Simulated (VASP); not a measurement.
Wanted: the native input for a VASP 6.6.1 run.

* Task: single point
* Functional: PBEsol
* Potentials or basis: VASP PAW PBE potentials, release 64 (S, W_sv, Se)
* Cutoff: 400 eV
* k mesh: 12 × 12 × 1
* Occupations: gaussian, width 0.04 eV
* Spin: no spin polarisation
* Dipole correction: yes
* Further INCAR settings: ALGO = Normal; EDIFF = 1e-06; NBANDS = 20; NELMDL = -8

The structure of WSeS lies in POSCAR:

```
WSeS
1.0
    3.2427125446      0.0000000000      0.0000000000
   -1.6213562723      2.8082714408      0.0000000000
    0.0000000000      0.0000000000     25.9800000000
S W Se
1 1 1
Direct
    0.6666666667      0.3333333333      0.2931599543
    0.3333333333      0.6666666667      0.3519288745
    0.6666666667      0.3333333333      0.4171211226
```

One way to write it, as run:

INCAR

```
PREC = Accurate
ENCUT = 400
EDIFF = 1E-6
ISMEAR = 0
SIGMA = 0.04
LREAL = False
LASPH = True
NELM = 120
ALGO = Normal
ISIF = 2
LWAVE = False
LCHARG = True
LDIPOL = True
IDIPOL = 3
DIPOL = 0.5 0.5 0.354
GGA = PS
LELF = True
LVHAR = True
LVACPOTAV = True
NBANDS = 20
GGA_COMPAT = False
NELMDL = -8
```

KPOINTS

```
Automatic mesh
0
Gamma
  12 12 1
```

Potentials or basis: VASP PAW PBE potentials, release 64 (S, W_sv, Se).

Launch:

```bash
$ cat potpaw_PBE.64/S/POTCAR potpaw_PBE.64/W_sv/POTCAR potpaw_PBE.64/Se/POTCAR > POTCAR
$ mpirun -np 1 vasp_std > vasp.out
```

Results of the run:

| Quantity | Value |
| --- | --- |
| Largest force | 0.124 eV/Å |
| Band gap on the k mesh | 1.69 eV |

Caveat: the PAW data sets were made with another functional, which shifts forces and pressure a little; spin-orbit coupling is left out, which moves the levels of the heavy elements.

Run time: 2.5 min on 1 thread of Intel Xeon 8481C, with other jobs on the host, peak memory 0.34 GiB.
